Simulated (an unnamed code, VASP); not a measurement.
# WSe2: VASP beside the unnamed code

```
CELL_PARAMETERS angstrom
3.25262 0.00000 0.00000
-1.62631 2.81685 0.00000
0.00000 0.00000 26.16000
ATOMIC_POSITIONS crystal
Se 0.66667 0.33333 0.28819
Se 0.66667 0.33333 0.41620
W 0.33333 0.66667 0.35224
```

Alike in both runs: task single point; functional PBEsol; dispersion D3(BJ); k mesh 12 × 12 × 1; occupations gaussian, width 0.04 eV; no spin polarisation.

|  | VASP | unnamed code |
| --- | --- | --- |
| version | VASP 6.6.1 | unnamed code |
| potentials or method | VASP PAW PBE potentials, release 64 (Se, W_sv), cutoff 400 eV | scalar-relativistic, plane waves, PAW |
| valence electrons in the cell | 26 | 46 |

```csv
,VASP,unnamed code,unnamed code less VASP
gap on the k mesh at the Fermi level (eV),1.68,1.68,-0.002
least direct gap on the mesh (eV),1.75,1.76,+0.004
rms of the force components (eV/Å),0.046,0.018,-0.0272
```

VASP's potentials were made for PBE, not for PBEsol, and the unnamed code warns of the same on its side. VASP's potentials hold 26 valence electrons a cell and the unnamed code's 46, so a difference there can come from the potentials and not from the codes.

Spin-orbit coupling is off throughout.

Cost of the runs:

- unnamed code: 9.6 s of wall time on 2 threads of an Intel Xeon Platinum 8375C (Ice Lake), started by `dft run input.yaml --threads 2 --pin off --max-ram 5120MiB --backend cpu --events-out ev --progress --plain --runs-dir out`.

Each run was timed once on a shared host, so it is rough. A run may also have computed things that aren't shown. The unnamed code was a development build. These times show the scale of the cost.
